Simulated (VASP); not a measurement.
## PbO: single point with PBEsol

PbO:

```
CELL_PARAMETERS angstrom
3.98748 0.00000 0.00000
0.00000 3.98748 0.00000
0.00000 0.00000 5.07990
ATOMIC_POSITIONS crystal
Pb 0.00000 0.50000 0.23316
Pb 0.50000 0.00000 0.76684
O 0.00000 0.00000 0.00000
O 0.50000 0.50000 0.00000
```

```
Program             : VASP 6.6.1
Task                : single point
Functional          : PBEsol
Potentials or basis : VASP PAW PBE potentials, release 64 (Pb_d, O)
Cutoff              : 600 eV
k mesh              : 8 × 8 × 6
Occupations         : gaussian, width 0.02 eV
Spin                : no spin polarisation
```

```
Pressure               : 0.1 GPa
Largest force          : 0.043 eV/Å
Band gap on the k mesh : 1.24 eV (least direct gap 2.20 eV)
```

Forces in eV/Å, atoms in the order of the input:
```
Pb   0.000  0.000  0.043
Pb   0.000  0.000 -0.043
O    0.000  0.000  0.000
O    0.000  0.000  0.000
```

Levels at points of the mesh, in eV from the valence-band top:
```csv
k point,band 17,band 18,band 19,band 20,band 21,band 22,band 23,band 24
"(0.00, 0.00, 0.00)",-1.69,-1.66,-1.66,-0.01,2.23,5.25,5.68,5.68
"(0.50, 0.00, 0.00)",-3.02,-3.02,-1.63,-1.63,3.31,3.31,6.39,6.39
"(0.50, 0.50, 0.00)",-1.64,-1.64,-1.03,-1.03,1.24,1.24,5.19,5.19
"(0.00, 0.00, 0.50)",-1.73,-1.69,-1.69,-0.92,1.83,4.05,4.05,4.23
"(0.50, 0.00, 0.50)",-2.99,-2.99,-0.98,-0.98,3.00,3.00,6.33,6.33
"(0.50, 0.50, 0.50)",-2.19,-2.19,-1.03,-1.03,3.46,3.46,4.58,4.58
```

It took 4.1 min on 1 thread of Oxide Virtual Turin-like Processor, with other jobs on the host, peak memory 0.26 GiB.

Caveat: the PAW data sets were made with another functional, which shifts forces and pressure a little; spin-orbit coupling is left out, which moves the levels of the heavy elements. A k mesh can miss the band edges.
